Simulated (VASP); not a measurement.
# B3As4 (I4/mmm) in VASP: single point with PBE

Aim: the single point of B3As4 with PBE.

Everything below comes from runs of VASP 6.6.1. Logs are shortened: lines on timing, memory, paths and dates and some standing lists are left out, and cuts for length are marked.

## 1. The cell of the first run

Symmetry: I4/mmm, No. 139, tetragonal system. Conventional cell: a = 4.439 Å, b = 4.439 Å, c = 10.510 Å, α = 90.00°, β = 90.00°, γ = 90.00°. Within 2.4 Å of B (site symmetry 4mm) lie 1 B at 1.82 Å and 4 As at 2.36 Å. B (site symmetry 4/mmm) has 2 B at 1.82 Å and 4 As at 2.22 Å within 2.4 Å. Within 2.9 Å of As (site symmetry mmm) lie 6 B at 2.22 to 2.87 Å and 2 As at 2.63 Å. As (site symmetry -4m2) has 4 B at 2.36 Å and 6 As at 2.63 to 3.14 Å within 3.2 Å.

The cell was generated, and may not be a known phase.

## 2. Single point, PBE

File INCAR:

```
PREC = Accurate
ENCUT = 500
EDIFF = 1E-6
ISMEAR = 0
SIGMA = 0.2
LREAL = False
LASPH = True
NELM = 120
ALGO = Normal
ISIF = 2
LWAVE = False
LCHARG = False
GGA = PE
NBANDS = 24
GGA_COMPAT = False
```

File KPOINTS:

```
regular mesh
0
Gamma
  4 4 4
```

File POSCAR:

```
B3As4
1.0
   -2.2196788986      2.2196788986      5.2548384168
    2.2196788986     -2.2196788986      5.2548384168
    2.2196788986      2.2196788986     -5.2548384168
B As
3 4
Direct
    0.8268793434      0.8268793434      0.0000000000
    0.1731206566      0.1731206566      0.0000000000
    0.0000000000      0.0000000000      0.0000000000
    0.5000000000      0.0000000000      0.5000000000
    0.0000000000      0.5000000000      0.5000000000
    0.7500000000      0.2500000000      0.5000000000
    0.2500000000      0.7500000000      0.5000000000
```

Potentials or basis: VASP PAW PBE potentials, release 64 (B, As).

Command:

```
$ cat potpaw_PBE.64/B/POTCAR potpaw_PBE.64/As/POTCAR > POTCAR
$ mpirun -np 1 vasp_std > vasp.out
```

OUTCAR:

```text
PREC = Accurate
   ENCUT = 500
   EDIFF = 1E-6
   ISMEAR = 0
   LREAL = False
   LASPH = True
   NELM = 120
   ISIF = 2
   GGA = PE

 ion  position               nearest neighbor table
   1  0.827  0.827  0.000-   3 1.82   6 2.36   7 2.36   6 2.36   7 2.36
   2  0.173  0.173  0.000-   3 1.82   7 2.36   6 2.36   6 2.36   7 2.36
   3  0.000  0.000  0.000-   1 1.82   2 1.82   4 2.22   5 2.22   5 2.22   4 2.22
   4  0.500  0.000  0.500-   3 2.22   3 2.22   7 2.63   6 2.63
   5  0.000  0.500  0.500-   3 2.22   3 2.22   7 2.63   6 2.63
   6  0.750  0.250  0.500-   1 2.36   2 2.36   1 2.36   2 2.36   4 2.63   5 2.63
   7  0.250  0.750  0.500-   1 2.36   2 2.36   1 2.36   2 2.36   4 2.63   5 2.63

  LATTYP: Found a body centered tetragonal cell.
 ALAT       =     4.4393577972
 C/A-ratio  =     2.3673867514

  Lattice vectors:

 A1 = (  -2.2196788986,   2.2196788986,   5.2548384168)
 A2 = (   2.2196788986,  -2.2196788986,   5.2548384168)
 A3 = (   2.2196788986,   2.2196788986,  -5.2548384168)

Analysis of symmetry for initial positions (statically):
=====================================================================
 Subroutine PRICEL returns:
 Original cell was already a primitive cell.

 Routine SETGRP: Setting up the symmetry group for a
 body centered tetragonal supercell.

 Subroutine GETGRP returns: Found 16 space group operations
 (whereof 16 operations were pure point group operations)
 out of a pool of 16 trial point group operations.

The static configuration has the point symmetry D_4h.

Analysis of symmetry for dynamics (positions and initial velocities):
=====================================================================
 Subroutine PRICEL returns:
 Original cell was already a primitive cell.

 Routine SETGRP: Setting up the symmetry group for a
 body centered tetragonal supercell.

 Subroutine GETGRP returns: Found 16 space group operations
 (whereof 16 operations were pure point group operations)
 out of a pool of 16 trial point group operations.

The dynamic configuration has the point symmetry D_4h.

 Subroutine INISYM returns: Found 16 space group operations
 (whereof 16 operations are pure point group operations),
 and found     1 'primitive' translations

----------------------------------------------------------------------------------------

                                     Primitive cell

  volume of cell :     103.5618

  direct lattice vectors                    reciprocal lattice vectors
    -2.219678899  2.219678899  5.254838417     0.000000000  0.225257807  0.095150404
     2.219678899 -2.219678899  5.254838417     0.225257807  0.000000000  0.095150404
     2.219678899  2.219678899 -5.254838417     0.225257807  0.225257807  0.000000000

  length of vectors
     6.121051839  6.121051839  6.121051839     0.244529505  0.244529505  0.318562645

  position of ions in fractional coordinates (direct lattice)
     0.826879343  0.826879343  0.000000000
     0.173120657  0.173120657  0.000000000
     0.000000000  0.000000000  0.000000000
     0.500000000  0.000000000  0.500000000
     0.000000000  0.500000000  0.500000000
     0.750000000  0.250000000  0.500000000
     0.250000000  0.750000000  0.500000000

  ion indices of the primitive-cell ions
   primitive index   ion index
                 1           1
                 2           2
                 3           3
                 4           4
                 5           5
                 6           6
                 7           7

----------------------------------------------------------------------------------------

 KPOINTS: regular mesh

Automatic generation of k-mesh.
 Grid dimensions read from file:
 generate k-points for:    4    4    4

 Generating k-lattice:

  Cartesian coordinates                     Fractional coordinates (reciprocal lattice)
     0.000000000  0.056314452  0.023787601     0.250000000  0.000000000  0.000000000
     0.056314452  0.000000000  0.023787601     0.000000000  0.250000000  0.000000000
     0.056314452  0.056314452  0.000000000     0.000000000  0.000000000  0.250000000

  Length of vectors
     0.061132376  0.061132376  0.079640661

  Shift w.r.t. Gamma in fractional coordinates (k-lattice)
     0.000000000  0.000000000  0.000000000

 Subroutine IBZKPT returns following result:
 ===========================================

 Found     13 irreducible k-points:

 Following reciprocal coordinates:
            Coordinates               Weight
  0.000000  0.000000  0.000000      1.000000
  0.250000  0.000000  0.000000      8.000000
  0.500000  0.000000  0.000000      4.000000
  0.250000  0.250000  0.000000      8.000000
  0.500000  0.250000  0.000000     16.000000
 -0.250000  0.250000  0.000000      4.000000
  0.500000  0.500000  0.000000      2.000000
  0.250000  0.250000  0.250000      2.000000
 -0.250000  0.250000  0.250000      4.000000
  0.500000  0.500000  0.250000      4.000000
 -0.250000  0.500000  0.250000      8.000000
 -0.250000 -0.250000  0.250000      2.000000
  0.500000  0.500000  0.500000      1.000000
   k-points           NKPTS =     13   k-points in BZ     NKDIM =     13   number of bands    NBANDS=     24
   number of dos      NEDOS =    301   number of ions     NIONS =      7
   total plane-waves  NPLWV = 110592
   dimension x,y,z NGX =    48 NGY =   48 NGZ =   48
   dimension x,y,z NGXF=    96 NGYF=   96 NGZF=   96
   ions per type =               3   4
   NGX,Y,Z   is equivalent  to a cutoff of  13.04, 13.04, 13.04 a.u.
   NGXF,Y,Z  is equivalent  to a cutoff of  26.07, 26.07, 26.07 a.u.
 SYSTEM =  unknown system
   PREC   = accura    normal or accurate (medium, high low for compatibility)
   ISTART =      0    job   : 0-new  1-cont  2-samecut
   ICHARG =      2    charge: 1-file 2-atom 10-const
   ISPIN  =      1    spin polarized calculation?
   LNONCOLLINEAR =      F non collinear calculations
   LSORBIT =      F    spin-orbit coupling
   LASPH  =      T    aspherical Exc in radial PAW
   ENCUT  =  500.0 eV  36.75 Ry    6.06 a.u.  11.16 11.16 11.16*2*pi/ulx,y,z
   NELM   =    120;   NELMIN=  2; NELMDL= -5     # of ELM steps
   EDIFF  = 0.1E-05   stopping-criterion for ELM
   LREAL  =      F    real-space projection
   EDIFFG = 0.1E-04   stopping-criterion for IOM
   NSW    =      0    number of steps for IOM
   IBRION =     -1    ionic relax: 0-MD 1-quasi-New 2-CG
   NFREE  =      0    steps in history (QN), initial steepest desc. (CG)
   ISIF   =      2    stress and relaxation
   ISYM   =      2    0-nonsym 1-usesym 2-fastsym
   POTIM  = 0.5000    time-step for ionic-motion
   TEBEG  =    0.0;   TEEND  =   0.0 temperature during run
   PSTRESS=    0.0 pullay stress
   NELECT =      29.0000    total number of electrons
   NUPDOWN=      -1.0000    fix difference up-down
   EMIN   =  10.00;   EMAX   =-10.00  energy-range for DOS
   EFERMI =   0.00;   METHOD = LEGACY
   ISMEAR =     0;   SIGMA  =   0.20  broadening in eV -4-tet -1-fermi 0-gaus
   EFERMI_NEDOS =   21; number of points for ismear=-14 and -15
   IALGO  =     38    algorithm
   IMIX   =      4    mixing-type and parameters
     AMIX     =   0.40;   BMIX     =  1.00
     AMIX_MAG =   1.60;   BMIX_MAG =  1.00
  volume/ion in A,a.u.               =      14.79        99.84
  Fermi-wavevector in a.u.,A,eV,Ry     =   1.071045  2.023981 15.607744  1.147137
  Thomas-Fermi vector in A             =   2.206773
   LORBIT       =      0    0 simple, 1 ext, 2 COOP (PROOUT), +10 PAW based schemes
   GGA     = PE    functional components
   LHFCALC =     F    Hartree Fock is set to
   AEXX    =    0.0000 exact exchange contribution
   IVDW    =     0    specifies the selected vdW correction
   LEPSILON=     F    determine dielectric tensor
   LRPA    =     F    only Hartree local field effects (RPA)
 non-spin polarized calculation
 Gauss-broadening in eV      SIGMA  =   0.20
  energy-cutoff  :      500.00
  volume of cell :      103.56
 maximum number of plane-waves:      2652
 NGX is ok and might be reduce to    48

 number of electron      29.0000000 magnetization

 Free energy of the ion-electron system (eV)
  ---------------------------------------------------
  ext. energy  EPLUGINS =         0.00000000
  ---------------------------------------------------
  free energy    TOTEN  =       -33.51715563 eV

  energy without entropy =      -33.44957170  energy(sigma->0) =      -33.48336367

 E-fermi :   6.0116     XC(G=0): -10.6198

 val. band max:        5.9262317183   @ k =   0.5000   0.5000   0.2500
 cond. band min:       6.0128685975   @ k =   0.2500   0.0000   0.0000
 fundamental gap:      0.0866368791
 Fermi energy:         6.0116420275

 k-point     1 :       0.0000    0.0000    0.0000
  band No.  band energies     occupation
      1      -9.4148      2.00000
      2      -5.6243      2.00000
      3      -3.9684      2.00000
      4      -3.8801      2.00000
      5      -2.9723      2.00000
      6      -0.2132      2.00000
[... 16 lines left out ...]
     23      11.8315      0.00000
     24      11.8315      0.00000

 k-point     2 :       0.2500    0.0000    0.0000
  band No.  band energies     occupation
      1      -8.9541      2.00000
      2      -5.7352      2.00000
      3      -5.3673      2.00000
      4      -4.2718      2.00000
      5      -2.1806      2.00000
      6      -1.0872      2.00000
[... 16 lines left out ...]
     23      11.5424      0.00000
     24      12.6727      0.00000

 k-point     3 :       0.5000    0.0000    0.0000
  band No.  band energies     occupation
      1      -7.8643      2.00000
      2      -7.2671      2.00000
      3      -5.2338      2.00000
      4      -5.1314      2.00000
      5      -1.3149      2.00000
      6      -0.6618      2.00000
[... 16 lines left out ...]
     23      11.0732      0.00000
     24      11.3706      0.00000

 k-point     4 :       0.2500    0.2500    0.0000
  band No.  band energies     occupation
      1      -8.3574      2.00000
      2      -6.1350      2.00000
      3      -6.0445      2.00000
      4      -3.7418      2.00000
      5      -3.1215      2.00000
      6      -1.6785      2.00000
[... 16 lines left out ...]
     23      11.9128      0.00000
     24      12.4560      0.00000

 k-point     5 :       0.5000    0.2500    0.0000
  band No.  band energies     occupation
      1      -7.5987      2.00000
      2      -6.8541      2.00000
      3      -5.6991      2.00000
      4      -4.2477      2.00000
      5      -3.5572      2.00000
      6      -1.9196      2.00000
[... 16 lines left out ...]
     23      11.2455      0.00000
     24      11.7725      0.00000

 k-point     6 :      -0.2500    0.2500    0.0000
  band No.  band energies     occupation
      1      -8.6592      2.00000
      2      -5.2552      2.00000
      3      -5.1419      2.00000
      4      -4.9053      2.00000
      5      -2.8914      2.00000
      6      -2.7890      2.00000
[... 16 lines left out ...]
     23      12.0824      0.00000
     24      12.3824      0.00000
[... 82 lines left out ...]
 k-point    10 :       0.5000    0.5000    0.2500
  band No.  band energies     occupation
      1      -7.5980      2.00000
      2      -7.3010      2.00000
      3      -6.4510      2.00000
      4      -3.2862      2.00000
      5      -2.6019      2.00000
      6      -0.4656      2.00000
[... 16 lines left out ...]
     23      12.4621      0.00000
     24      13.0154      0.00000

 k-point    11 :      -0.2500    0.5000    0.2500
  band No.  band energies     occupation
      1      -8.3592      2.00000
      2      -7.1579      2.00000
      3      -6.0598      2.00000
      4      -2.7345      2.00000
      5      -1.5074      2.00000
      6      -0.6856      2.00000
[... 16 lines left out ...]
     23      12.4455      0.00000
     24      13.1422      0.00000

 k-point    12 :      -0.2500   -0.2500    0.2500
  band No.  band energies     occupation
      1      -9.1107      2.00000
      2      -6.7784      2.00000
      3      -4.8687      2.00000
      4      -2.4364      2.00000
      5      -1.4286      2.00000
      6      -0.7945      2.00000
[... 16 lines left out ...]
     23      11.3328      0.00000
     24      12.1358      0.00000

 k-point    13 :       0.5000    0.5000    0.5000
  band No.  band energies     occupation
      1      -8.3256      2.00000
      2      -8.0725      2.00000
      3      -5.1865      2.00000
      4      -1.2262      2.00000
      5      -1.0700      2.00000
      6      -1.0700      2.00000
[... 16 lines left out ...]
     23      12.2364      0.00000
     24      12.2487      0.00000

------------------------ aborting loop because EDIFF is reached ----------------------------------------

  FORCE on cell =-STRESS in cart. coord.  units (eV):
  Direction    XX          YY          ZZ          XY          YZ          ZX
  --------------------------------------------------------------------------------------
  -------------------------------------------------------------------------------------
  Total       -0.2504376     -0.2504376      0.1049486      0.0000000     -0.0000000      0.0000000
  in kB       -3.8744540     -3.8744540      1.6236324      0.0000000     -0.0000000      0.0000000
  external PRESSURE =      -2.0417585 kB  Pullay stress =       0.0000000 kB

 VOLUME and BASIS-vectors are now :
 -----------------------------------------------------------------------------
  energy-cutoff  :      500.00
  volume of cell :      103.56
      direct lattice vectors                 reciprocal lattice vectors
    -2.219678899  2.219678899  5.254838417     0.000000000  0.225257807  0.095150404
     2.219678899 -2.219678899  5.254838417     0.225257807  0.000000000  0.095150404
     2.219678899  2.219678899 -5.254838417     0.225257807  0.225257807  0.000000000

 POSITION                                       TOTAL-FORCE (eV/Angst)
 -----------------------------------------------------------------------------------
      0.00000      0.00000      8.69023        -0.000000     -0.000000      0.061860
      0.00000      0.00000      1.81944         0.000000      0.000000     -0.061860
      0.00000      0.00000      0.00000         0.000000      0.000000      0.000000
      0.00000      2.21968      0.00000         0.000000      0.000000      0.000000
      2.21968      0.00000      0.00000         0.000000      0.000000      0.000000
      0.00000      2.21968      2.62742         0.000000      0.000000      0.000000
      2.21968      0.00000      2.62742         0.000000      0.000000      0.000000
 -----------------------------------------------------------------------------------
    total drift:                               -0.000000      0.000000     -0.000000

  FREE ENERGIE OF THE ION-ELECTRON SYSTEM (eV)
  ---------------------------------------------------
  free  energy   TOTEN  =       -33.5171556287 eV

  energy  without entropy=      -33.4495717034  energy(sigma->0) =      -33.48336367
```

Run time: 39 s. Hardware: 1 thread of Intel Xeon 8481C, shared host; peak memory 0.31 GiB.

Results:

```
Free energy            : -33.5172 eV
Pressure               : -0.2 GPa
Largest force          : 0.062 eV/Å
Band gap on the k mesh : zero (an odd number of electrons rules out a gap without spin polarisation)
```

Forces in eV/Å, atoms in the order of the input:
```
B    0.000  0.000  0.062
B    0.000  0.000 -0.062
B    0.000  0.000  0.000
As   0.000  0.000  0.000
As   0.000  0.000  0.000
As   0.000  0.000  0.000
As   0.000  0.000  0.000
```

Caveat: the k points lie up to 0.38 Å⁻¹ apart, too coarse for converged energies and pressures of a metal; an odd number of electrons without spin polarisation forces a metal; a magnetic or distorted state may lie lower.

The gap in the log of VASP goes by the Fermi energy; the results here count the filled bands.